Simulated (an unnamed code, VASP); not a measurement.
**InP in VASP and in the unnamed code**

Contents of INCAR:

```
PREC     = Accurate       # precision mode
ENCUT    = 450            # plane-wave cutoff, eV
EDIFF    = 1E-7           # SCF threshold, eV
ISMEAR   = 0              # smearing method
SIGMA    = 0.02           # smearing width, eV
LREAL    = F              # projectors in reciprocal space
LASPH    = T              # aspherical terms in the spheres
NELM     = 120            # most SCF steps
ALGO     = Normal         # electronic algorithm
ISIF     = 2              # what is computed and relaxed
LWAVE    = F              # write WAVECAR
LCHARG   = F              # write CHGCAR
GGA      = PS             # functional
IBRION   = 2              # ionic algorithm
NSW      = 60             # ionic steps
EDIFFG   = -0.002         # ionic threshold
GGA_COMPAT= F            
NELMIN   = 4
```

The input KPOINTS:

```
Automatic mesh
0
Gamma
  10 10 10
```

File POSCAR:

```
InP
1.0
    0.0000000000      3.0332421439      2.8302976983
    3.0332421439      0.0000000000      2.8302976983
    3.0332421439      3.0332421439      0.0000000000
In P
1 1
Direct
    0.0000000000      0.0000000000      0.0000000000
    0.2500000000      0.2500000000      0.2500000000
```

Input for the unnamed code:

```yaml
crystal:
  lattice:
    - [0.0, 3.0332421439, 2.8302976983]
    - [3.0332421439, 0.0, 2.8302976983]
    - [3.0332421439, 3.0332421439, 0.0]
  atoms:
    - { symbol: In, position: [0.0, 0.0, 0.0] }
    - { symbol: P, position: [0.25, 0.25, 0.25] }
basis:
  ecutwfc: 600.0
kpoints:
  mp_grid: { grid: [10, 10, 10] }
hamiltonian:
  xc: pbesol
  pseudopotentials: { kind: paw }
scf:
  occupations: { method: gaussian, width: 0.02 }
output:
  forces: true
  stress: true
  eigenvalues: true
relax:
  adjacent_minimum: "off"
  f_tol: 0.002
  max_steps: 40
```

Change from the starting cell: strained cell.

Alike in both runs: task relaxation of the atoms; functional PBEsol; k mesh 10 × 10 × 10; occupations gaussian, width 0.02 eV; no spin polarisation.

|  | VASP | unnamed code |
| --- | --- | --- |
| version | VASP 6.6.1 | unnamed code |
| potentials or method | VASP PAW PBE potentials, release 64 (In_d, P) | scalar-relativistic, plane waves, PAW |
| plane-wave cutoff (eV) | 450 | 600 |
| valence electrons in the cell | 18 | 18 |

```csv
,VASP,unnamed code,unnamed code less VASP
"gap on the k mesh at the Fermi level, each at its own relaxed structure (eV)",0.22,0.22,+0.001
```

VASP's potentials were made for PBE, not for PBEsol. The unnamed code's warnings: stress scf threshold loose.

Noted on VASP's run: the relaxation stopped at its first step, so nothing moved.

Time and hardware:

- unnamed code: 3.3 s of wall time on 4 threads of an AMD EPYC 7R43 (Zen 3), started by `dft run input.yaml --threads 4 --pin off --max-ram 8192MiB --backend cpu --events-out ev --progress --plain --runs-dir out`.

Each run was timed once on a shared host, so it is rough. The unnamed code's time covers its whole relaxation. The unnamed code was a development build. These times show the scale of the cost.
